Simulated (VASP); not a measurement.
Hf3Al3Mo2W2N10:

```
CELL_PARAMETERS angstrom
2.12390 2.12390 4.24780
-2.12390 -2.12390 4.24780
6.37170 -4.24780 2.12390
ATOMIC_POSITIONS crystal
N 0.95236 0.74993 0.59996
N 0.85657 0.25324 0.80242
N 0.35686 0.74826 0.79740
N 0.74626 0.74789 0.00455
N 0.14903 0.74655 0.20126
N 0.05013 0.25134 0.39564
N 0.54840 0.74744 0.39838
N 0.44851 0.24786 0.60432
N 0.24653 0.24653 0.00412
N 0.65011 0.25297 0.20254
Al 0.20039 0.98892 0.60314
Al 0.69811 0.49780 0.60375
Al 0.89324 0.49947 0.20338
Mo 0.80068 0.99575 0.39868
Mo 0.49960 0.50214 0.99968
Hf 0.60134 0.99863 0.79957
Hf 0.99843 0.99663 0.99715
Hf 0.29553 0.50724 0.40233
W 0.09818 0.50136 0.79973
W 0.40282 0.00041 0.19868
```

| Item | Value |
| --- | --- |
| Program | VASP 6.6.1 |
| Task | relaxation of cell and atoms |
| Functional | PBEsol |
| Potentials or basis | VASP PAW PBE potentials, release 64 (N, Al, Mo_sv, Hf_pv, W_sv) |
| Cutoff | 600 eV |
| k mesh | 3 × 3 × 2, shifted |
| Occupations | gaussian, width 0.1 eV |
| Spin | no spin polarisation |

At the start: pressure 18.5 GPa; volume 9.58 Å³/atom.

Problem. How do energy, volume and symmetry change on relaxing?

Solution. Over 20 steps the energy falls by 168.6 meV/atom and the volume is 9.91 Å³/atom (+3.4 %); space group P1 (No. 1, to 0.1 Å) before, C2 (No. 5, to 0.1 Å).

Step by step:
| step | energy change (eV) | largest force (eV/Å) | pressure (GPa) | volume (Å³) |
| --- | --- | --- | --- | --- |
| 1 | 0.0000 | 4.3428 | 18.49 | 191.62 |
| 2 | -0.2756 | 1.6943 | -27.61 | 223.93 |
| 3 | -1.7955 | 1.7049 | -9.86 | 207.37 |
| 4 | -2.9615 | 1.7023 | -1.74 | 200.09 |
| 5 | -2.9805 | 1.6505 | -0.37 | 199.15 |
| 6 | -3.2671 | 0.6570 | 1.63 | 197.22 |
| 7 | -3.2692 | 0.6689 | 1.87 | 197.05 |
| 8 | -3.3276 | 0.2636 | -2.49 | 199.75 |
| 9 | -3.3288 | 0.2797 | -1.96 | 199.40 |
| 10 | -3.3543 | 0.2208 | 1.13 | 197.51 |
| 11 | -3.3563 | 0.1977 | 0.46 | 197.91 |
| 12 | -3.3658 | 0.1148 | 0.03 | 198.22 |
| 13 | -3.3667 | 0.1085 | -0.14 | 198.34 |
| 14 | -3.3693 | 0.0563 | 0.11 | 198.19 |
| 15 | -3.3695 | 0.0731 | 0.21 | 198.13 |
| 16 | -3.3708 | 0.0694 | -0.26 | 198.42 |
| 17 | -3.3709 | 0.0698 | -0.34 | 198.47 |
| 18 | -3.3719 | 0.0673 | -0.04 | 198.27 |
| 19 | -3.3721 | 0.0789 | 0.15 | 198.14 |
| 20 | -3.3729 | 0.0396 | 0.05 | 198.20 |

Final structure:
```xyz
20
Lattice="2.0649 2.0686 4.1892 -2.1732 -2.1645 4.2921 6.5546 -4.4814 2.0877" Properties=species:S:1:pos:R:3 pbc="T T T"
N     4.2734   -2.3552    8.4820
N     6.2961   -2.1840    6.3469
N     4.1500   -4.3122    6.3136
N     0.1186   -0.1941    6.2942
N     0.0117   -2.1307    4.1601
N     2.1894   -2.3689    2.0777
N     2.2681   -2.2801    6.3724
N     4.3423   -2.3155    4.1691
N     0.0991   -0.2208    2.1773
N     2.0154   -0.0886    4.3172
Al    2.1689   -4.4290    6.3683
Al    4.2854   -2.3112    6.3393
Al    2.1112   -0.1399    6.3304
Mo    4.1717   -0.0605    4.1685
Mo    6.3460   -4.3830    6.3217
Hf    4.3629   -4.5588    8.4762
Hf    4.3814   -6.6357    6.3773
Hf    2.1767   -2.2399    4.2205
W     4.4576   -4.5571    4.2398
W     2.2560   -0.1715    2.1105
```

Caveat: the k points lie up to 0.46 Å⁻¹ apart in the final cell, too coarse for converged energies and pressures of a metal; the PAW data sets were made with another functional, which shifts forces and pressure a little; an odd number of electrons without spin polarisation forces a metal; a magnetic or distorted state may lie lower.

Cost: the PBEsol cell relaxation behind this (20 atoms in its input) needed 50 min of wall time on one MPI rank of Intel Xeon 6975P-C (Granite Rapids). The command was `mpirun -np 1 vasp_std > vasp.out`. The host was shared, so the time is rough.
